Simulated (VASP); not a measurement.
# Si30P (a cell with a defect) in VASP: single point with PBE

Aim: the single point of Si30P (a cell with a defect) with PBE.

Program: VASP 6.6.1. These are calculated values, not measurements. Logs are shortened: lines on timing, memory, paths and dates and some standing lists are left out, and cuts for length are marked.

### Step 1. The cell of the first run

The cell holds a defect, 31 atoms: a = 9.474 Å, b = 9.474 Å, c = 9.474 Å, α = 109.47°, β = 109.47°, γ = 109.47°.

### Step 2. Single point, PBE

The input, INCAR:

```
SYSTEM = Si30P
PREC = Accurate ; ENCUT = 400
EDIFF = 1E-6 ; ISMEAR = -1
SIGMA = 0.01 ; LREAL = Auto
LASPH = .TRUE. ; NELM = 120
ALGO = Normal ; ISIF = 2
LWAVE = .FALSE. ; LCHARG = .FALSE.
GGA = PE ; NELECT = 126.0
NBANDS = 84 ; GGA_COMPAT = .FALSE.
```

The input, KPOINTS:

```
regular mesh
0
G
  1 1 1
  0 0 0
```

The input, POSCAR:

```
Si30P
1.0
   -5.4697269700      5.4697269700      5.4697269700
    5.4697269700     -5.4697269700      5.4697269700
    5.4697269700      5.4697269700     -5.4697269700
Si P
30 1
Direct
   -0.0060706937     -0.0101015574      0.2551259469
    0.0164685410      0.2575547138      0.0416670458
   -0.0028920738      0.4779041826      0.7427107653
    0.0027087308      0.7326133424      0.5002662173
    0.2593914657      0.0045573937     -0.0024361640
    0.2390848466      0.2350481733      0.7453899151
    0.2582188379      0.7465204900      0.2387274126
    0.5197571821      0.0080720033      0.7617945932
    0.4820027814      0.2584451682      0.5002382029
    0.5188585570      0.4994460496      0.2584310806
    0.4750842237      0.7161586732     -0.0411281086
    0.7463705794      0.0034075226      0.5002457881
    0.7546465452      0.2354480250      0.2578031072
    0.7620986232      0.5072622507      0.0029631238
    0.7606584208      0.7412736943      0.7420490084
   -0.0079992129     -0.0205381882      0.5002654673
    0.0326803427      0.2698935077      0.3223864008
    0.0105308244      0.4912130027      0.0056349867
    0.0147097615      0.7364465721      0.7541248588
    0.2433656728     -0.0034130354      0.2450247636
    0.2558729350      0.2604802499      0.0119808281
    0.2105904465      0.4477965975      0.6781637403
    0.2606617371      0.8722342895      0.5002596259
    0.5051471968     -0.0141666825     -0.0051245122
    0.4986265037      0.2518422787      0.7554810665
    0.5008448982      0.7357176289      0.2362416998
    0.7648661741     -0.0002465000      0.7642658011
    0.7293088430      0.2496852160      0.5002578473
    0.7608673144      0.4825895277      0.2464030450
    0.7441602722      0.7487577393     -0.0114872408
    0.5007325632      0.5135830075      0.5002413003
```

Potentials or basis: VASP PAW PBE potentials, release 64 (Si, P).

The run is started by

```
$ cat potpaw_PBE.64/Si/POTCAR potpaw_PBE.64/P/POTCAR > POTCAR
$ mpirun -np 1 vasp_gam > vasp.out
```

OUTCAR:

```text
SYSTEM = Si30P
   PREC = Accurate
   ENCUT = 400
   EDIFF = 1E-6
   ISMEAR = -1
   LREAL = Auto
   LASPH = .TRUE.
   NELM = 120
   ISIF = 2
   GGA = PE
   NELECT = 126.0

 ion  position               nearest neighbor table
   1  0.994  0.990  0.255-  16 2.36  17 2.38  20 2.38  30 2.40
   2  0.016  0.258  0.042-  18 2.37  21 2.37  27 2.49  17 2.57
   3  0.997  0.478  0.743-  28 2.35  19 2.36  22 2.37  18 2.41
   4  0.003  0.733  0.500-  29 2.36  19 2.36  23 2.36  16 2.37
   5  0.259  0.005  0.998-  21 2.39  19 2.40  24 2.40  20 2.42
   6  0.239  0.235  0.745-  16 2.36  22 2.38  25 2.38  21 2.40
   7  0.258  0.747  0.239-  18 2.33  26 2.34  23 2.35  20 2.40
   8  0.520  0.008  0.762-  24 2.33  27 2.34  23 2.35  25 2.40
   9  0.482  0.258  0.500-  31 2.36  28 2.37  20 2.39  25 2.39
  10  0.519  0.499  0.258-  31 2.32  21 2.37  26 2.37  29 2.39
  11  0.475  0.716  0.959-  24 2.37  30 2.37  26 2.49  22 2.57
  12  0.746  0.003  0.500-  28 2.39  16 2.41  27 2.46  26 2.46
  13  0.755  0.235  0.258-  28 2.35  29 2.36  17 2.37  24 2.41
  14  0.762  0.507  0.003-  30 2.39  29 2.40  18 2.40  25 2.42
  15  0.761  0.741  0.742-  31 2.32  30 2.37  27 2.37  19 2.39
  16  0.992  0.979  0.500-   1 2.36   6 2.36   4 2.37  12 2.41  23 3.04
  17  0.033  0.270  0.322-  13 2.37   1 2.38   2 2.57  22 2.75
  18  0.011  0.491  0.006-   7 2.33   2 2.37  14 2.40   3 2.41
  19  0.015  0.736  0.754-   4 2.36   3 2.36  15 2.39   5 2.40
  20  0.243  0.997  0.245-   1 2.38   9 2.39   7 2.40   5 2.42  23 3.00
  21  0.256  0.260  0.012-   2 2.37  10 2.37   5 2.39   6 2.40
  22  0.211  0.448  0.678-   3 2.37   6 2.38  11 2.57  17 2.75
  23  0.261  0.872  0.500-   7 2.35   8 2.35   4 2.36  20 3.00  25 3.00  16 3.04
  24  0.505  0.986  0.995-   8 2.33  11 2.37   5 2.40  13 2.41
  25  0.499  0.252  0.755-   6 2.38   9 2.39   8 2.40  14 2.42  23 3.00
  26  0.501  0.736  0.236-   7 2.34  10 2.37  12 2.46  11 2.49
  27  0.765  1.000  0.764-   8 2.34  15 2.37  12 2.46   2 2.49
  28  0.729  0.250  0.500-  13 2.35   3 2.35   9 2.37  12 2.39
  29  0.761  0.483  0.246-   4 2.36  13 2.36  10 2.39  14 2.40
  30  0.744  0.749  0.989-  11 2.37  15 2.37  14 2.39   1 2.40
  31  0.501  0.514  0.500-  15 2.32  10 2.32   9 2.36

  LATTYP: Found a body centered cubic cell.
 ALAT       =    10.9394539400

  Lattice vectors:

 A1 = (  -5.4697269700,   5.4697269700,   5.4697269700)
 A2 = (   5.4697269700,  -5.4697269700,   5.4697269700)
 A3 = (   5.4697269700,   5.4697269700,  -5.4697269700)

Analysis of symmetry for initial positions (statically):
=====================================================================
 Subroutine PRICEL returns:
 Original cell was already a primitive cell.

 Routine SETGRP: Setting up the symmetry group for a
 body centered cubic supercell.

 Subroutine GETGRP returns: Found  1 space group operations
 (whereof  1 operations were pure point group operations)
 out of a pool of 48 trial point group operations.

The static configuration has the point symmetry C_1 .

Analysis of symmetry for dynamics (positions and initial velocities):
=====================================================================
 Subroutine PRICEL returns:
 Original cell was already a primitive cell.

 Routine SETGRP: Setting up the symmetry group for a
 body centered cubic supercell.

 Subroutine GETGRP returns: Found  1 space group operations
 (whereof  1 operations were pure point group operations)
 out of a pool of 48 trial point group operations.

The dynamic configuration has the point symmetry C_1 .

 Subroutine INISYM returns: Found  1 space group operations
 (whereof  1 operations are pure point group operations),
 and found     1 'primitive' translations

----------------------------------------------------------------------------------------

                                     Primitive cell

  volume of cell :     654.5713

  direct lattice vectors                    reciprocal lattice vectors
    -5.469726970  5.469726970  5.469726970     0.000000000  0.091412241  0.091412241
     5.469726970 -5.469726970  5.469726970     0.091412241  0.000000000  0.091412241
     5.469726970  5.469726970 -5.469726970     0.091412241  0.091412241  0.000000000

  length of vectors
     9.473845016  9.473845016  9.473845016     0.129276431  0.129276431  0.129276431

  position of ions in fractional coordinates (direct lattice)
     0.993929306  0.989898443  0.255125947
     0.016468541  0.257554714  0.041667046
     0.997107926  0.477904183  0.742710765
     0.002708731  0.732613342  0.500266217
     0.259391466  0.004557394  0.997563836
     0.239084847  0.235048173  0.745389915
[... 23 lines left out ...]
     0.744160272  0.748757739  0.988512759
     0.500732563  0.513583008  0.500241300

  ion indices of the primitive-cell ions
   primitive index   ion index
                 1           1
                 2           2
                 3           3
                 4           4
                 5           5
                 6           6
[... 23 lines left out ...]
                30          30
                31          31

----------------------------------------------------------------------------------------

 KPOINTS: regular mesh

Automatic generation of k-mesh.
 Grid dimensions read from file:
 generate k-points for:    1    1    1

 Generating k-lattice:

  Cartesian coordinates                     Fractional coordinates (reciprocal lattice)
     0.000000000  0.091412241  0.091412241     1.000000000  0.000000000  0.000000000
     0.091412241  0.000000000  0.091412241     0.000000000  1.000000000  0.000000000
     0.091412241  0.091412241  0.000000000     0.000000000  0.000000000  1.000000000

  Length of vectors
     0.129276431  0.129276431  0.129276431

  Shift w.r.t. Gamma in fractional coordinates (k-lattice)
     0.000000000  0.000000000  0.000000000

 Subroutine IBZKPT returns following result:
 ===========================================

 Found      1 irreducible k-points:

 Following reciprocal coordinates:
            Coordinates               Weight
  0.000000  0.000000  0.000000      1.000000
   k-points           NKPTS =      1   k-points in BZ     NKDIM =      1   number of bands    NBANDS=     84
   number of dos      NEDOS =    301   number of ions     NIONS =     31
   total plane-waves  NPLWV = 262144
   dimension x,y,z NGX =    64 NGY =   64 NGZ =   64
   dimension x,y,z NGXF=   128 NGYF=  128 NGZF=  128
   ions per type =              30   1
   NGX,Y,Z   is equivalent  to a cutoff of  11.23, 11.23, 11.23 a.u.
   NGXF,Y,Z  is equivalent  to a cutoff of  22.46, 22.46, 22.46 a.u.
 SYSTEM =  Si30P
   PREC   = accura    normal or accurate (medium, high low for compatibility)
   ISTART =      0    job   : 0-new  1-cont  2-samecut
   ICHARG =      2    charge: 1-file 2-atom 10-const
   ISPIN  =      1    spin polarized calculation?
   LNONCOLLINEAR =      F non collinear calculations
   LSORBIT =      F    spin-orbit coupling
   LASPH  =      T    aspherical Exc in radial PAW
   ENCUT  =  400.0 eV  29.40 Ry    5.42 a.u.  15.45 15.45 15.45*2*pi/ulx,y,z
   NELM   =    120;   NELMIN=  2; NELMDL= -5     # of ELM steps
   EDIFF  = 0.1E-05   stopping-criterion for ELM
   LREAL  =      T    real-space projection
   EDIFFG = 0.1E-04   stopping-criterion for IOM
   NSW    =      0    number of steps for IOM
   IBRION =     -1    ionic relax: 0-MD 1-quasi-New 2-CG
   NFREE  =      0    steps in history (QN), initial steepest desc. (CG)
   ISIF   =      2    stress and relaxation
   ISYM   =      2    0-nonsym 1-usesym 2-fastsym
   POTIM  = 0.5000    time-step for ionic-motion
   TEBEG  =    0.0;   TEEND  =   0.0 temperature during run
   PSTRESS=    0.0 pullay stress
   NELECT =     126.0000    total number of electrons
   NUPDOWN=      -1.0000    fix difference up-down
   EMIN   =  10.00;   EMAX   =-10.00  energy-range for DOS
   EFERMI =   0.00;   METHOD = LEGACY
   ISMEAR =    -1;   SIGMA  =   0.01  broadening in eV -4-tet -1-fermi 0-gaus
   EFERMI_NEDOS =   21; number of points for ismear=-14 and -15
   IALGO  =     38    algorithm
   IMIX   =      4    mixing-type and parameters
     AMIX     =   0.40;   BMIX     =  1.00
     AMIX_MAG =   1.60;   BMIX_MAG =  1.00
  volume/ion in A,a.u.               =      21.12       142.49
  Fermi-wavevector in a.u.,A,eV,Ry     =   0.945249  1.786261 12.156736  0.893495
  Thomas-Fermi vector in A             =   2.073132
   LORBIT       =      0    0 simple, 1 ext, 2 COOP (PROOUT), +10 PAW based schemes
   GGA     = PE    functional components
   LHFCALC =     F    Hartree Fock is set to
   AEXX    =    0.0000 exact exchange contribution
   IVDW    =     0    specifies the selected vdW correction
   LEPSILON=     F    determine dielectric tensor
   LRPA    =     F    only Hartree local field effects (RPA)
 non-spin polarized calculation
  energy-cutoff  :      400.00
  volume of cell :      654.57
 maximum number of plane-waves:      5997
 NGX is ok and might be reduce to    64
   NGX = 31   NGY = 31   NGZ = 31

 number of electron     126.0000002 magnetization

 Free energy of the ion-electron system (eV)
  ---------------------------------------------------
  ext. energy  EPLUGINS =         0.00000000
  ---------------------------------------------------
  free energy    TOTEN  =      -156.49735648 eV

  energy without entropy =     -156.49735648  energy(sigma->0) =     -156.49735648

 E-fermi :   5.6763     XC(G=0):  -9.2402

 val. band max:        5.4140966007   @ k =   0.0000   0.0000   0.0000
 cond. band min:       5.9367974420   @ k =   0.0000   0.0000   0.0000
 fundamental gap:      0.5227008413
 Fermi energy:         5.6763082707

 k-point     1 :       0.0000    0.0000    0.0000
  band No.  band energies     occupation
      1      -6.6263      2.00000
      2      -5.6923      2.00000
      3      -4.7347      2.00000
      4      -4.5885      2.00000
      5      -4.5883      2.00000
      6      -4.5401      2.00000
[... 67 lines left out ...]
     74       7.5017      0.00000
     75       7.6611      0.00000
 [bands above 75 left out]

------------------------ aborting loop because EDIFF is reached ----------------------------------------

  FORCE on cell =-STRESS in cart. coord.  units (eV):
  Direction    XX          YY          ZZ          XY          YZ          ZX
  --------------------------------------------------------------------------------------
  -------------------------------------------------------------------------------------
  Total       -2.2545205     -2.2555208      6.7601438     -9.8699270      0.2677011     -0.2690397
  in kB       -5.5183321     -5.5207806     16.5466310    -24.1583676      0.6552451     -0.6585216
  external PRESSURE =       1.8358394 kB  Pullay stress =       0.0000000 kB

 VOLUME and BASIS-vectors are now :
 -----------------------------------------------------------------------------
  energy-cutoff  :      400.00
  volume of cell :      654.57
      direct lattice vectors                 reciprocal lattice vectors
    -5.469726970  5.469726970  5.469726970     0.000000000  0.091412241  0.091412241
     5.469726970 -5.469726970  5.469726970     0.091412241  0.000000000  0.091412241
     5.469726970  5.469726970 -5.469726970     0.091412241  0.091412241  0.000000000

 POSITION                                       TOTAL-FORCE (eV/Angst)
 -----------------------------------------------------------------------------------
      1.37342      1.41752      9.45553         0.000049     -0.000741      0.003382
      1.54658     -1.09077      1.27093        -0.004799      0.001917      0.003231
      1.22252      6.90233      4.00549         0.003696     -0.003654     -0.000569
      6.72870     -1.25606      1.28569        -0.000082      0.001030      0.001546
      4.06253      6.85027     -4.01267         0.003558      0.003460     -0.001620
      4.05500      4.09916     -1.48370         0.001074      0.000610      0.002141
[... 23 lines left out ...]
      5.43204      5.38175      2.75896         0.002779      0.003594      0.000097
      2.80647      2.66589      2.81185        -0.006151      0.005946     -0.001569
 -----------------------------------------------------------------------------------
    total drift:                                0.002768     -0.003727      0.005182

  FREE ENERGIE OF THE ION-ELECTRON SYSTEM (eV)
  ---------------------------------------------------
  free  energy   TOTEN  =      -156.4973564782 eV

  energy  without entropy=     -156.4973564782  energy(sigma->0) =     -156.49735648
```

Run time: 86 s. Hardware: 1 thread of Intel Xeon (Emerald Rapids), shared host; peak memory 0.5 GiB.

Results:

- Free energy: -156.4974 eV
- Largest force: 0.019 eV/Å

Forces on the atoms (eV/Å):
```
Si   0.000 -0.001  0.003
Si  -0.005  0.002  0.003
Si   0.004 -0.004 -0.001
Si   0.000  0.001  0.002
Si   0.004  0.003 -0.002
Si   0.001  0.001  0.002
Si   0.001 -0.004  0.007
Si   0.003 -0.001  0.007
Si   0.003 -0.001  0.019
Si   0.002  0.008 -0.010
Si  -0.002  0.004  0.004
Si   0.002 -0.002  0.001
Si   0.004 -0.004 -0.001
Si  -0.004 -0.004 -0.001
Si  -0.008  0.000 -0.010
Si   0.001 -0.001  0.000
Si  -0.008 -0.013 -0.007
Si   0.005 -0.002 -0.007
Si   0.001 -0.006  0.008
Si  -0.005  0.002 -0.002
Si  -0.003 -0.002  0.002
Si   0.013  0.006 -0.008
Si  -0.006  0.006  0.001
Si   0.002 -0.005 -0.006
Si  -0.001  0.005 -0.003
Si   0.002 -0.001 -0.004
Si   0.001 -0.004 -0.004
Si  -0.009  0.008 -0.001
Si   0.006 -0.001  0.007
Si   0.003  0.004  0.000
P   -0.006  0.006 -0.002
```

Caveat: the k points lie up to 0.81 Å⁻¹ apart, too coarse for converged energies, forces and pressures; the cell carries a net charge on a neutralising background, which shifts energy and pressure; the cell is charged against a uniform background, so pressure and absolute levels hang on convention.
